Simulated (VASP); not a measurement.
# BiTe (Cm) in VASP: single point with PBE

Aim: the single point of BiTe with PBE.

All numbers are computed with VASP 6.6.1; they aren't measurements. Logs are shortened: lines on timing, memory, paths and dates and some standing lists are left out, and cuts for length are marked.

## Step 1: The cell of the first run

The structure is monoclinic, space group Cm (No. 8). Conventional cell: a = 7.193 Å, b = 4.845 Å, c = 4.336 Å, α = 90.00°, β = 116.95°, γ = 90.00°. Bi (site symmetry m) has 6 Te at 3.09 to 3.42 Å within 4.1 Å. Te (site symmetry m) has 6 Bi at 3.09 to 3.42 Å within 4.1 Å.

## Step 2: Single point, PBE

INCAR

```
SYSTEM = BiTe
ALGO = Fast ; EDIFF = 1E-6
ENCUT = 520 ; GGA = PE
ISIF = 2 ; ISMEAR = 0
LASPH = .TRUE. ; LCHARG = .FALSE.
LREAL = .FALSE. ; LWAVE = .FALSE.
NBANDS = 18 ; NELM = 60
PREC = Accurate ; SIGMA = 0.15
```

KPOINTS

```
k-points
0
G
  18 18 18
  0 0 0
```

POSCAR

```
BiTe
1.0
    2.4222948335      1.3985125742      3.3133448231
   -2.4222948335      1.3985125742      3.3133448231
    0.0000000000     -2.7970251484      3.3133448231
Bi Te
1 1
Direct
    0.5000000000      0.5000000000      0.5000000000
    0.0576557416      0.0000000000      0.0000000000
```

Potentials or basis: VASP PAW PBE potentials, release 64 (Bi_d, Te).

Command:

```bash
cat potpaw_PBE.64/Bi_d/POTCAR potpaw_PBE.64/Te/POTCAR > POTCAR
mpirun -np 1 vasp_std > vasp.out
```

OUTCAR:

```text
SYSTEM = BiTe
   EDIFF = 1E-6
   ENCUT = 520
   GGA = PE
   ISIF = 2
   ISMEAR = 0
   LASPH = .TRUE.
   LREAL = .FALSE.
   NELM = 60
   PREC = Accurate

 ion  position               nearest neighbor table
   1  0.500  0.500  0.500-   2 3.09   2 3.09   2 3.22   2 3.30   2 3.42   2 3.42
   2  0.058  0.000  0.000-   1 3.09   1 3.09   1 3.22   1 3.30   1 3.42   1 3.42

  LATTYP: Found a trigonal (rhomboedric) cell.
 ALAT       =     4.3360815949
 COS(alpha) =     0.3758498066

  Lattice vectors:

 A1 = (   2.4222948335,   1.3985125742,   3.3133448231)
 A2 = (  -2.4222948335,   1.3985125742,   3.3133448231)
 A3 = (   0.0000000000,  -2.7970251484,   3.3133448231)

Analysis of symmetry for initial positions (statically):
=====================================================================
 Subroutine PRICEL returns:
 Original cell was already a primitive cell.

 Routine SETGRP: Setting up the symmetry group for a
 trigonal (rhombohedral) supercell.

 Subroutine GETGRP returns: Found  2 space group operations
 (whereof  2 operations were pure point group operations)
 out of a pool of 12 trial point group operations.

The static configuration has the point symmetry C_1h.

Analysis of symmetry for dynamics (positions and initial velocities):
=====================================================================
 Subroutine PRICEL returns:
 Original cell was already a primitive cell.

 Routine SETGRP: Setting up the symmetry group for a
 trigonal (rhombohedral) supercell.

 Subroutine GETGRP returns: Found  2 space group operations
 (whereof  2 operations were pure point group operations)
 out of a pool of 12 trial point group operations.

The dynamic configuration has the point symmetry C_1h.

 Subroutine INISYM returns: Found  2 space group operations
 (whereof  2 operations are pure point group operations),
 and found     1 'primitive' translations

----------------------------------------------------------------------------------------

                                     Primitive cell

  volume of cell :      67.3459

  direct lattice vectors                    reciprocal lattice vectors
     2.422294834  1.398512574  3.313344823     0.206415831  0.119174235  0.100603273
    -2.422294834  1.398512574  3.313344823    -0.206415831  0.119174235  0.100603273
     0.000000000 -2.797025148  3.313344823     0.000000000 -0.238348471  0.100603273

  length of vectors
     4.336081595  4.336081595  4.336081595     0.258710286  0.258710286  0.258710286

  position of ions in fractional coordinates (direct lattice)
     0.500000000  0.500000000  0.500000000
     0.057655742  1.000000000  0.000000000

  ion indices of the primitive-cell ions
   primitive index   ion index
                 1           1
                 2           2

----------------------------------------------------------------------------------------

 KPOINTS: k-points

Automatic generation of k-mesh.
 Grid dimensions read from file:
 generate k-points for:   18   18   18

 Generating k-lattice:

  Cartesian coordinates                     Fractional coordinates (reciprocal lattice)
     0.011467546  0.006620791  0.005589071     0.055555556 -0.000000000  0.000000000
    -0.011467546  0.006620791  0.005589071    -0.000000000  0.055555556  0.000000000
     0.000000000 -0.013241582  0.005589071     0.000000000  0.000000000  0.055555556

  Length of vectors
     0.014372794  0.014372794  0.014372794

  Shift w.r.t. Gamma in fractional coordinates (k-lattice)
     0.000000000  0.000000000  0.000000000

 Subroutine IBZKPT returns following result:
 ===========================================

 Found   1550 irreducible k-points:

 Following reciprocal coordinates:
            Coordinates               Weight
  0.000000  0.000000  0.000000      1.000000
  0.055556 -0.000000 -0.000000      2.000000
 -0.000000  0.055556 -0.000000      4.000000
  0.111111 -0.000000 -0.000000      2.000000
 -0.000000  0.111111 -0.000000      4.000000
  0.166667 -0.000000 -0.000000      2.000000
[... 16 lines left out ...]
 -0.000000  0.111111  0.055556      4.000000
 -0.055556 -0.111111  0.000000      4.000000
 [... further k-points ...]
   k-points           NKPTS =   1550   k-points in BZ     NKDIM =   1550   number of bands    NBANDS=     18
   number of dos      NEDOS =    301   number of ions     NIONS =      2
   total plane-waves  NPLWV =  32768
   dimension x,y,z NGX =    32 NGY =   32 NGZ =   32
   dimension x,y,z NGXF=    64 NGYF=   64 NGZF=   64
   ions per type =               1   1
   NGX,Y,Z   is equivalent  to a cutoff of  12.27, 12.27, 12.27 a.u.
   NGXF,Y,Z  is equivalent  to a cutoff of  24.54, 24.54, 24.54 a.u.
 SYSTEM =  BiTe
   PREC   = accura    normal or accurate (medium, high low for compatibility)
   ISTART =      0    job   : 0-new  1-cont  2-samecut
   ICHARG =      2    charge: 1-file 2-atom 10-const
   ISPIN  =      1    spin polarized calculation?
   LNONCOLLINEAR =      F non collinear calculations
   LSORBIT =      F    spin-orbit coupling
   LASPH  =      T    aspherical Exc in radial PAW
   ENCUT  =  520.0 eV  38.22 Ry    6.18 a.u.   8.06  8.06  8.06*2*pi/ulx,y,z
   NELM   =     60;   NELMIN=  2; NELMDL= -5     # of ELM steps
   EDIFF  = 0.1E-05   stopping-criterion for ELM
   LREAL  =      F    real-space projection
   EDIFFG = 0.1E-04   stopping-criterion for IOM
   NSW    =      0    number of steps for IOM
   IBRION =     -1    ionic relax: 0-MD 1-quasi-New 2-CG
   NFREE  =      0    steps in history (QN), initial steepest desc. (CG)
   ISIF   =      2    stress and relaxation
   ISYM   =      2    0-nonsym 1-usesym 2-fastsym
   POTIM  = 0.5000    time-step for ionic-motion
   TEBEG  =    0.0;   TEEND  =   0.0 temperature during run
   PSTRESS=    0.0 pullay stress
   NELECT =      21.0000    total number of electrons
   NUPDOWN=      -1.0000    fix difference up-down
   EMIN   =  10.00;   EMAX   =-10.00  energy-range for DOS
   EFERMI =   0.00;   METHOD = LEGACY
   ISMEAR =     0;   SIGMA  =   0.15  broadening in eV -4-tet -1-fermi 0-gaus
   EFERMI_NEDOS =   21; number of points for ismear=-14 and -15
   IALGO  =     68    algorithm
   IMIX   =      4    mixing-type and parameters
     AMIX     =   0.40;   BMIX     =  1.00
     AMIX_MAG =   1.60;   BMIX_MAG =  1.00
  volume/ion in A,a.u.               =      33.67       227.24
  Fermi-wavevector in a.u.,A,eV,Ry     =   1.110139  2.097859 16.767948  1.232409
  Thomas-Fermi vector in A             =   2.246687
   LORBIT       =      0    0 simple, 1 ext, 2 COOP (PROOUT), +10 PAW based schemes
   GGA     = PE    functional components
   LHFCALC =     F    Hartree Fock is set to
   AEXX    =    0.0000 exact exchange contribution
   IVDW    =     0    specifies the selected vdW correction
   LEPSILON=     F    determine dielectric tensor
   LRPA    =     F    only Hartree local field effects (RPA)
 non-spin polarized calculation
 RMM-DIIS sequential band-by-band and
 Gauss-broadening in eV      SIGMA  =   0.15
  energy-cutoff  :      520.00
  volume of cell :       67.35
 maximum number of plane-waves:      1831
   NGX = 17   NGY = 17   NGZ = 17

 number of electron      20.9999996 magnetization

 Free energy of the ion-electron system (eV)
  ---------------------------------------------------
  ext. energy  EPLUGINS =         0.00000000
  ---------------------------------------------------
  free energy    TOTEN  =        -7.13644640 eV

  energy without entropy =       -7.12183455  energy(sigma->0) =       -7.12914047

 E-fermi :   6.7645     XC(G=0):  -9.4751

 val. band max:        6.7641328654   @ k =   0.1667  -0.2778   0.3333
 cond. band min:       6.7655396725   @ k =   0.3333   0.1111  -0.0556
 fundamental gap:      0.0014068071
 Fermi energy:         6.7644888200

 k-point     1 :       0.0000    0.0000    0.0000
  band No.  band energies     occupation
      1     -16.5225      2.00000
      2     -16.5220      2.00000
      3     -16.5126      2.00000
      4     -16.5009      2.00000
      5     -16.4891      2.00000
      6      -6.8548      2.00000
[... 10 lines left out ...]
     17      13.3795      0.00000
     18      13.6031      0.00000

 k-point     2 :       0.0556   -0.0000   -0.0000
  band No.  band energies     occupation
      1     -16.5224      2.00000
      2     -16.5219      2.00000
      3     -16.5127      2.00000
      4     -16.5007      2.00000
      5     -16.4890      2.00000
      6      -6.8294      2.00000
[... 10 lines left out ...]
     17      13.2287      0.00000
     18      13.7944      0.00000

 k-point     3 :      -0.0000    0.0556   -0.0000
  band No.  band energies     occupation
      1     -16.5224      2.00000
      2     -16.5219      2.00000
      3     -16.5124      2.00000
      4     -16.5009      2.00000
      5     -16.4890      2.00000
      6      -6.8282      2.00000
[... 10 lines left out ...]
     17      13.2629      0.00000
     18      13.6901      0.00000

 k-point     4 :       0.1111   -0.0000   -0.0000
  band No.  band energies     occupation
      1     -16.5223      2.00000
      2     -16.5219      2.00000
      3     -16.5130      2.00000
      4     -16.5001      2.00000
      5     -16.4889      2.00000
      6      -6.7534      2.00000
[... 375 lines left out ...]
      4     -16.4999      2.00000
      5     -16.4890      2.00000
      6      -6.7564      2.00000
[... 10 lines left out ...]
     17      13.3469      0.00000
     18      13.8497      0.00000

 k-point    23 :      -0.0000    0.1111    0.0556
  band No.  band energies     occupation
      1     -16.5228      2.00000
      2     -16.5218      2.00000
      3     -16.5114      2.00000
      4     -16.5012      2.00000
      5     -16.4889      2.00000
      6      -6.7547      2.00000
[... 10 lines left out ...]
     17      13.3063      0.00000
     18      13.8802      0.00000

 k-point    24 :      -0.0556   -0.1111    0.0000
  band No.  band energies     occupation
      1     -16.5225      2.00000
      2     -16.5219      2.00000
      3     -16.5120      2.00000
      4     -16.5006      2.00000
      5     -16.4890      2.00000
      6      -6.7528      2.00000
[... 10 lines left out ...]
     17      13.3233      0.00000
     18      13.8119      0.00000

 [... further k-points ...]

------------------------ aborting loop because EDIFF is reached ----------------------------------------

  FORCE on cell =-STRESS in cart. coord.  units (eV):
  Direction    XX          YY          ZZ          XY          YZ          ZX
  --------------------------------------------------------------------------------------
  -------------------------------------------------------------------------------------
  Total        0.3250006      0.5614866      0.2310563     -0.2048029      0.0214365      0.0371291
  in kB        7.7318504     13.3579168      5.4968911     -4.8723164      0.5099790      0.8833105
  external PRESSURE =       8.8622194 kB  Pullay stress =       0.0000000 kB

 VOLUME and BASIS-vectors are now :
 -----------------------------------------------------------------------------
  energy-cutoff  :      520.00
  volume of cell :       67.35
      direct lattice vectors                 reciprocal lattice vectors
     2.422294834  1.398512574  3.313344823     0.206415831  0.119174235  0.100603273
    -2.422294834  1.398512574  3.313344823    -0.206415831  0.119174235  0.100603273
     0.000000000 -2.797025148  3.313344823     0.000000000 -0.238348471  0.100603273

 POSITION                                       TOTAL-FORCE (eV/Angst)
 -----------------------------------------------------------------------------------
      0.00000      0.00000      4.97002         0.313784      0.181163      0.260577
      0.13966      0.08063      0.19103        -0.313784     -0.181163     -0.260577
 -----------------------------------------------------------------------------------
    total drift:                                0.000127      0.000073      0.000439

  FREE ENERGIE OF THE ION-ELECTRON SYSTEM (eV)
  ---------------------------------------------------
  free  energy   TOTEN  =        -7.1364463973 eV

  energy  without entropy=       -7.1218345497  energy(sigma->0) =       -7.12914047
```

It took 11 min on 1 thread of Oxide Virtual Turin-like, shared host; peak memory 1.7 GiB.

What came out:

| Quantity | Value |
| --- | --- |
| Free energy | -7.1364 eV |
| Pressure | 0.9 GPa |
| Largest force | 0.446 eV/Å |
| Band gap on the k mesh | zero (an odd number of electrons rules out a gap without spin polarisation) |

Forces on the atoms (eV/Å):
```
Bi   0.314  0.181  0.261
Te  -0.314 -0.181 -0.261
```

Levels at points of the mesh, in eV from the Fermi level:
| k point | band 7 | band 8 | band 9 | band 10 | band 11 | band 12 | band 13 | band 14 |
| --- | --- | --- | --- | --- | --- | --- | --- | --- |
| (0.00, 0.00, 0.00) | -8.30 | -3.11 | -2.91 | -1.66 | 1.69 | 2.09 | 2.52 | 3.99 |
| (0.50, 0.00, 0.00) | -10.97 | -2.30 | -2.00 | -1.39 | -0.71 | -0.32 | 0.30 | 6.30 |
| (0.00, 0.50, 0.00) | -11.44 | -2.18 | -1.98 | -1.27 | -0.94 | -0.34 | 0.53 | 6.56 |
| (0.50, 0.50, 0.00) | -10.14 | -5.60 | -4.53 | -3.38 | 1.98 | 3.15 | 3.75 | 4.53 |
| (0.00, 0.50, 0.50) | -9.99 | -5.68 | -4.65 | -3.25 | 1.67 | 3.62 | 3.67 | 4.52 |
| (0.50, 0.50, 0.50) | -10.70 | -2.83 | -2.64 | -2.41 | -1.41 | -1.21 | -0.93 | 7.58 |

Caveat: the cell differs from its parent crystal (all Te atoms moved -0.250 Å, as atom 2 towards its neighbour atom 2 (Te) at 4.336 Å); spin-orbit coupling is left out, which moves the levels of the heavy elements; an odd number of electrons without spin polarisation forces a metal; a magnetic or distorted state may lie lower.
